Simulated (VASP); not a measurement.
# HfN in VASP: single point with r2SCAN

Aim: the single point of HfN with r2SCAN.

All numbers are computed with VASP 6.6.1; they aren't measurements. Logs are shortened: lines on timing, memory, paths and dates and some standing lists are left out, and cuts for length are marked.

## (1) The cell of the first run

The cell holds a slab with vacuum, 10 atoms: a = 3.200 Å, b = 3.200 Å, c = 26.757 Å, α = 90.00°, β = 90.00°, γ = 120.00°.

## (2) Single point, r2SCAN

POSCAR

```
HfN
1.0
    3.1999394435      0.0000000000      0.0000000000
   -1.5999697218      2.7712288487      0.0000000000
    0.0000000000      0.0000000000     26.7573282667
N Hf
5 5
Direct
    0.3333333333      0.6666666667      0.2902755968
    0.0000000000      0.0000000000      0.3812603053
    0.6666666667      0.3333333333      0.4746943846
    0.3333333333      0.6666666667      0.5734271428
    0.0000000000      0.0000000000      0.6694947487
    0.6666666667      0.3333333333      0.3188666192
    0.3333333333      0.6666666667      0.4259337158
    0.0000000000      0.0000000000      0.5236474056
    0.6666666667      0.3333333333      0.6236124810
    0.3333333333      0.6666666667      0.7187876002
```

INCAR.step1

```
ALGO = Normal
AMIX = 0.1
AMIX_MAG = 0.4
BMIX = 1E-4
BMIX_MAG = 1E-4
DIPOL = 0.5 0.5 0.500
EDIFF = 1E-5
ENCUT = 710
GGA = PE
GGA_COMPAT = F
IDIPOL = 3
ISMEAR = 0
KPAR = 4
LASPH = T
LCHARG = F
LDIPOL = T
LREAL = F
LWAVE = T
NBANDS = 48
NELM = 300
NELMDL = -8
PREC = Accurate
SIGMA = 0.1
```

INCAR.step2

```
ALGO = Normal
AMIX = 0.1
AMIX_MAG = 0.4
BMIX = 1E-4
BMIX_MAG = 1E-4
DIPOL = 0.5 0.5 0.500
EDIFF = 1E-6
ENCUT = 710
GGA_COMPAT = F
IDIPOL = 3
ISIF = 2
ISMEAR = 0
ISTART = 1
KPAR = 4
LASPH = T
LCHARG = F
LDIPOL = T
LMIXTAU = T
LREAL = F
LWAVE = F
METAGGA = R2SCAN
NBANDS = 48
NELM = 300
PREC = Accurate
SIGMA = 0.1
```

KPOINTS

```
k-points
0
Gamma
  12 12 1
```

Potentials or basis: VASP PAW PBE potentials, release 64 (N, Hf_pv).

Run with:

```console
$ cat potpaw_PBE.64/N/POTCAR potpaw_PBE.64/Hf_pv/POTCAR > POTCAR
$ cp INCAR.step1 INCAR
$ mpirun -np 4 vasp_std > vasp.out
$ cp INCAR.step2 INCAR
$ mpirun -np 4 vasp_std > vasp.out
```

OUTCAR:

```text
AMIX = 0.1
   AMIX_MAG = 0.4
   EDIFF = 1E-6
   ENCUT = 710
   ISIF = 2
   ISMEAR = 0
   ISTART = 1
   LASPH = T
   LREAL = F
   METAGGA = R2SCAN
   NELM = 300
   PREC = Accurate

 ion  position               nearest neighbor table
   1  0.333  0.667  0.290-   6 2.00   6 2.00   6 2.00
   2  0.000  0.000  0.381-   7 2.20   7 2.20   7 2.20   6 2.49   6 2.49   6 2.49
   3  0.667  0.333  0.475-   7 2.26   7 2.26   7 2.26   8 2.26   8 2.26   8 2.26
   4  0.333  0.667  0.573-   8 2.28   8 2.28   8 2.28   9 2.28   9 2.28   9 2.28
   5  0.000  0.000  0.669-   9 2.22   9 2.22   9 2.22  10 2.27  10 2.27  10 2.27
   6  0.667  0.333  0.319-   1 2.00   1 2.00   1 2.00   2 2.49   2 2.49   2 2.49   7 3.41   7 3.41
                             7 3.41
   7  0.333  0.667  0.426-   2 2.20   2 2.20   2 2.20   3 2.26   3 2.26   3 2.26   8 3.20   8 3.20
                             8 3.20   6 3.41   6 3.41   6 3.41
   8  0.000  0.000  0.524-   3 2.26   3 2.26   3 2.26   4 2.28   4 2.28   4 2.28   7 3.20   7 3.20
                             7 3.20   9 3.25   9 3.25   9 3.25
   9  0.667  0.333  0.624-   5 2.22   5 2.22   5 2.22   4 2.28   4 2.28   4 2.28  10 3.15  10 3.15
                            10 3.15   8 3.25   8 3.25   8 3.25
  10  0.333  0.667  0.719-   5 2.27   5 2.27   5 2.27   9 3.15   9 3.15   9 3.15

  LATTYP: Found a hexagonal cell.
 ALAT       =     3.1999394435
 C/A-ratio  =     8.3618233217

  Lattice vectors:

 A1 = (   3.1999394435,   0.0000000000,   0.0000000000)
 A2 = (  -1.5999697218,   2.7712288487,   0.0000000000)
 A3 = (   0.0000000000,   0.0000000000,  26.7573282667)

Analysis of symmetry for initial positions (statically):
=====================================================================
 Subroutine PRICEL returns:
 Original cell was already a primitive cell.

 Routine SETGRP: Setting up the symmetry group for a
 hexagonal supercell.

 Subroutine GETGRP returns: Found  6 space group operations
 (whereof  6 operations were pure point group operations)
 out of a pool of 24 trial point group operations.

The static configuration has the point symmetry C_3v.

Analysis of symmetry for dynamics (positions and initial velocities):
=====================================================================
 Subroutine PRICEL returns:
 Original cell was already a primitive cell.

 Routine SETGRP: Setting up the symmetry group for a
 hexagonal supercell.

 Subroutine GETGRP returns: Found  6 space group operations
 (whereof  6 operations were pure point group operations)
 out of a pool of 24 trial point group operations.

The dynamic configuration has the point symmetry C_3v.

 Subroutine INISYM returns: Found  6 space group operations
 (whereof  6 operations are pure point group operations),
 and found     1 'primitive' translations

----------------------------------------------------------------------------------------

                                     Primitive cell

  volume of cell :     237.2777

  direct lattice vectors                    reciprocal lattice vectors
     3.199939443  0.000000000  0.000000000     0.312505914  0.180425373  0.000000000
    -1.599969722  2.771228849  0.000000000     0.000000000  0.360850747  0.000000000
     0.000000000  0.000000000 26.757328267     0.000000000  0.000000000  0.037372939

  length of vectors
     3.199939443  3.199939444 26.757328267     0.360850747  0.360850747  0.037372939

  position of ions in fractional coordinates (direct lattice)
     0.333333333  0.666666667  0.290275597
     0.000000000  0.000000000  0.381260305
     0.666666667  0.333333333  0.474694385
     0.333333333  0.666666667  0.573427143
     0.000000000  0.000000000  0.669494749
     0.666666667  0.333333333  0.318866619
     0.333333333  0.666666667  0.425933716
     0.000000000  0.000000000  0.523647406
     0.666666667  0.333333333  0.623612481
     0.333333333  0.666666667  0.718787600

  ion indices of the primitive-cell ions
   primitive index   ion index
                 1           1
                 2           2
                 3           3
                 4           4
                 5           5
                 6           6
                 7           7
                 8           8
                 9           9
                10          10

----------------------------------------------------------------------------------------

 KPOINTS: k-points

Automatic generation of k-mesh.
 Grid dimensions read from file:
 generate k-points for:   12   12    1

 Generating k-lattice:

  Cartesian coordinates                     Fractional coordinates (reciprocal lattice)
     0.026042159  0.015035448  0.000000000     0.083333333  0.000000000  0.000000000
     0.000000000  0.030070896  0.000000000     0.000000000  0.083333333  0.000000000
     0.000000000  0.000000000  0.037372939     0.000000000  0.000000000  1.000000000

  Length of vectors
     0.030070896  0.030070896  0.037372939

  Shift w.r.t. Gamma in fractional coordinates (k-lattice)
     0.000000000  0.000000000  0.000000000

 Subroutine IBZKPT returns following result:
 ===========================================

 Found     19 irreducible k-points:

 Following reciprocal coordinates:
            Coordinates               Weight
  0.000000  0.000000  0.000000      1.000000
  0.083333  0.000000  0.000000      6.000000
  0.166667  0.000000  0.000000      6.000000
  0.250000  0.000000  0.000000      6.000000
  0.333333  0.000000  0.000000      6.000000
  0.416667  0.000000  0.000000      6.000000
[... 11 lines left out ...]
  0.333333  0.250000  0.000000     12.000000
  0.333333  0.333333  0.000000      2.000000
   k-points           NKPTS =     19   k-points in BZ     NKDIM =     19   number of bands    NBANDS=     48
   number of dos      NEDOS =    301   number of ions     NIONS =     10
   total plane-waves  NPLWV = 188160
   dimension x,y,z NGX =    28 NGY =   28 NGZ =  240
   dimension x,y,z NGXF=    56 NGYF=   56 NGZF=  480
   ions per type =               5   5
   NGX,Y,Z   is equivalent  to a cutoff of  14.55, 14.55, 14.91 a.u.
   NGXF,Y,Z  is equivalent  to a cutoff of  29.09, 29.09, 29.82 a.u.
 SYSTEM =  unknown system
   PREC   = accura    normal or accurate (medium, high low for compatibility)
   ISTART =      1    job   : 0-new  1-cont  2-samecut
   ICHARG =      0    charge: 1-file 2-atom 10-const
   ISPIN  =      1    spin polarized calculation?
   LNONCOLLINEAR =      F non collinear calculations
   LSORBIT =      F    spin-orbit coupling
   LASPH  =      T    aspherical Exc in radial PAW
   ENCUT  =  710.0 eV  52.18 Ry    7.22 a.u.   6.95  6.95 58.13*2*pi/ulx,y,z
   NELM   =    300;   NELMIN=  2; NELMDL=  0     # of ELM steps
   EDIFF  = 0.1E-05   stopping-criterion for ELM
   LREAL  =      F    real-space projection
   EDIFFG = 0.1E-04   stopping-criterion for IOM
   NSW    =      0    number of steps for IOM
   IBRION =     -1    ionic relax: 0-MD 1-quasi-New 2-CG
   NFREE  =      0    steps in history (QN), initial steepest desc. (CG)
   ISIF   =      2    stress and relaxation
   ISYM   =      2    0-nonsym 1-usesym 2-fastsym
   POTIM  = 0.5000    time-step for ionic-motion
   TEBEG  =    0.0;   TEEND  =   0.0 temperature during run
   PSTRESS=    0.0 pullay stress
   NELECT =      75.0000    total number of electrons
   NUPDOWN=      -1.0000    fix difference up-down
   EMIN   =  10.00;   EMAX   =-10.00  energy-range for DOS
   EFERMI =   0.00;   METHOD = LEGACY
   ISMEAR =     0;   SIGMA  =   0.10  broadening in eV -4-tet -1-fermi 0-gaus
   EFERMI_NEDOS =   21; number of points for ismear=-14 and -15
   IALGO  =     38    algorithm
   IMIX   =      4    mixing-type and parameters
     AMIX     =   0.10;   BMIX     =  0.00
     AMIX_MAG =   0.40;   BMIX_MAG =  0.00
  volume/ion in A,a.u.               =      23.73       160.12
  Fermi-wavevector in a.u.,A,eV,Ry     =   1.115175  2.107375 16.920408  1.243615
  Thomas-Fermi vector in A             =   2.251777
   LORBIT       =      0    0 simple, 1 ext, 2 COOP (PROOUT), +10 PAW based schemes
   METAGGA = R2SCAN    functional components
   LHFCALC =     F    Hartree Fock is set to
   AEXX    =    0.0000 exact exchange contribution
   IVDW    =     0    specifies the selected vdW correction
   LEPSILON=     F    determine dielectric tensor
   LRPA    =     F    only Hartree local field effects (RPA)
 non-spin polarized calculation
 Gauss-broadening in eV      SIGMA  =   0.10
  energy-cutoff  :      710.00
  volume of cell :      237.28
 maximum number of plane-waves:     10255
 NGX is ok and might be reduce to    28

 dipolmoment           0.000000      0.000000      0.028653 electrons x Angstroem

 number of electron      75.0000001 magnetization

 dipolmoment           0.000000      0.000000     -0.083844 electrons x Angstroem

 Free energy of the ion-electron system (eV)
  ---------------------------------------------------
  ext. energy  EPLUGINS =         0.00000000
  ---------------------------------------------------
  free energy    TOTEN  =      -288.27733771 eV

  energy without entropy =     -288.25516534  energy(sigma->0) =     -288.26625152

 E-fermi :   1.0950     XC(G=0):  -7.3037

 val. band max:        1.0776530114   @ k =   0.3333   0.2500   0.0000
 cond. band min:       1.1372211989   @ k =   0.1667   0.0000   0.0000
 fundamental gap:      0.0595681875
 Fermi energy:         1.0950268771

 k-point     1 :       0.0000    0.0000    0.0000
  band No.  band energies     occupation
      1     -32.1930      2.00000
      2     -31.9306      2.00000
      3     -31.5960      2.00000
      4     -31.4651      2.00000
      5     -31.4651      2.00000
      6     -31.4044      2.00000
[... 40 lines left out ...]
     47       3.7344      0.00000
     48       3.7344      0.00000
[... 916 lines left out ...]
     47       5.1946      0.00000
     48       5.2370      0.00000

------------------------ aborting loop because EDIFF is reached ----------------------------------------

 vacuum level on the upper side and lower side of the slab       (xc-potential included)        -0.823         0.866

  FORCE on cell =-STRESS in cart. coord.  units (eV):
  Direction    XX          YY          ZZ          XY          YZ          ZX
  --------------------------------------------------------------------------------------
  -------------------------------------------------------------------------------------
  Total        0.5682372      0.5682372     -1.5712297     -0.0000000      0.0000000      0.0000000
  in kB        3.8369253      3.8369253    -10.6094621     -0.0000000      0.0000000      0.0000000
  external PRESSURE =      -0.9785371 kB  Pullay stress =       0.0000000 kB

 VOLUME and BASIS-vectors are now :
 -----------------------------------------------------------------------------
  energy-cutoff  :      710.00
  volume of cell :      237.28
      direct lattice vectors                 reciprocal lattice vectors
     3.199939443  0.000000000  0.000000000     0.312505914  0.180425373  0.000000000
    -1.599969722  2.771228849  0.000000000     0.000000000  0.360850747  0.000000000
     0.000000000  0.000000000 26.757328267     0.000000000  0.000000000  0.037372939

 POSITION                                       TOTAL-FORCE (eV/Angst)
 -----------------------------------------------------------------------------------
     -0.00000      1.84749      7.76700        -0.000000      0.000000      0.115272
      0.00000      0.00000     10.20151        -0.000000      0.000000      0.054547
      1.59997      0.92374     12.70155         0.000000     -0.000000     -0.011393
     -0.00000      1.84749     15.34338        -0.000000     -0.000000     -0.002324
      0.00000      0.00000     17.91389        -0.000000      0.000000     -0.017110
      1.59997      0.92374      8.53202         0.000000      0.000000     -0.027846
     -0.00000      1.84749     11.39685        -0.000000      0.000000      0.004262
      0.00000      0.00000     14.01141        -0.000000      0.000000     -0.001371
      1.59997      0.92374     16.68620        -0.000000      0.000000      0.028290
     -0.00000      1.84749     19.23284         0.000000     -0.000000     -0.142327
 -----------------------------------------------------------------------------------
    total drift:                                0.000000     -0.000000     -0.001315

  FREE ENERGIE OF THE ION-ELECTRON SYSTEM (eV)
  ---------------------------------------------------
  free  energy   TOTEN  =      -288.2773377065 eV

  energy  without entropy=     -288.2551653378  energy(sigma->0) =     -288.26625152

 vacuum level on the upper side and lower side of the slab         5.729         7.450
```

It took 39 min on 4 MPI ranks of Intel Xeon 6975P-C (Granite Rapids), shared host; peak memory 0.66 GiB.

What came out:

```yaml
Free_energy: -288.2773 eV
Largest_force: 0.142 eV/Å
Band_gap_on_the_k_mesh: zero (an odd number of electrons rules out a gap without spin polarisation)
```

Forces in eV/Å, atoms in the order of the input:
```
N    0.000  0.000  0.115
N    0.000  0.000  0.055
N    0.000  0.000 -0.011
N    0.000  0.000 -0.002
N    0.000  0.000 -0.017
Hf   0.000  0.000 -0.028
Hf   0.000  0.000  0.004
Hf   0.000  0.000 -0.001
Hf   0.000  0.000  0.028
Hf   0.000  0.000 -0.142
```

Caveat: the PAW data sets were made with another functional, which shifts forces and pressure a little; spin-orbit coupling is left out, which moves the levels of the heavy elements; an odd number of electrons without spin polarisation forces a metal; a magnetic or distorted state may lie lower.

The gap in the log of VASP goes by the Fermi energy; the results here count the filled bands.